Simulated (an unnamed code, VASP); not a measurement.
# CaO in VASP and in the unnamed code

INCAR

```
PREC = Accurate
ENCUT = 600
EDIFF = 1E-7
ISMEAR = 0
SIGMA = 0.1
LREAL = False
LASPH = True
NELM = 80
ALGO = Normal
ISIF = 3
LWAVE = False
LCHARG = False
GGA = PE
IBRION = 2
NSW = 90
EDIFFG = -0.04
```

KPOINTS

```
Automatic mesh
0
Gamma
  6 6 6
```

The input POSCAR:

```
CaO
1.0
    3.4219345700      0.0000000000      0.0000000000
    0.0000000000      3.4219345700      0.0000000000
    0.0000000000      0.0000000000      3.4219345700
Ca O
1 1
Direct
    0.5000000000      0.5000000000      0.5000000000
    0.0000000000      0.0000000000      0.0000000000
```

Input for the unnamed code:

```yaml
crystal:
  lattice:
    - [3.42193457, 0.0, 0.0]
    - [0.0, 3.42193457, 0.0]
    - [0.0, 0.0, 3.42193457]
  atoms:
    - { symbol: Ca, position: [0.5, 0.5, 0.5] }
    - { symbol: O, position: [0.0, 0.0, 0.0] }
basis:
  ecutwfc: 420
kpoints:
  mp_grid: { grid: [6, 6, 6] }
hamiltonian:
  xc: pbe
scf:
  occupations: { method: gaussian, width: 0.1 }
  lower_state_search: "off"
output:
  forces: true
  stress: true
  eigenvalues: true
relax:
  adjacent_minimum: "off"
  f_tol: 0.04
  max_steps: 70
  cell: { stress_tol: 0.4 }
```

Change from the starting cell: species swapped into the SrCd type (Pm-3m, No. 221).

Alike in both runs: task relaxation of cell and atoms; functional PBE; k mesh 6 × 6 × 6; occupations gaussian, width 0.1 eV; no spin polarisation.

|  | VASP | unnamed code |
| --- | --- | --- |
| version | VASP 6.6.1 | unnamed code |
| potentials or method | VASP PAW PBE potentials, release 64 (Ca_sv, O), cutoff 600 eV | scalar-relativistic, plane waves, PAW |
| valence electrons in the cell | 16 | 16 |

```csv
,VASP,unnamed code,unnamed code less VASP
"gap on the k mesh at the Fermi level, each at its own relaxed structure (eV)",2.77,2.78,+0.009
relaxed volume (Å³/atom),12.69,12.63,-0.055
relaxed cell length with the largest relative difference (Å),2.939,2.934,-0.0043
```

Noted on VASP's run: the volume moved by over 15 %.

Run times:

|  | VASP | unnamed code |
| --- | --- | --- |
| wall time | not given | 13 s |
| run on | 1 core | 1 thread |
| processor | Intel Xeon Platinum 8124M (Skylake/Cascade Lake) | AMD EPYC (Zen 3) |
| launch command | `mpirun -np 1 vasp_std > vasp.out` | `dft run input.yaml --threads 1 --pin off --max-ram 2560MiB --backend cpu --events-out ev --progress --plain --runs-dir out` |

Each time is that of a single run on a host shared with other jobs, which can slow it. The unnamed code's time covers its whole relaxation, of 8 steps. The unnamed code was a development build.
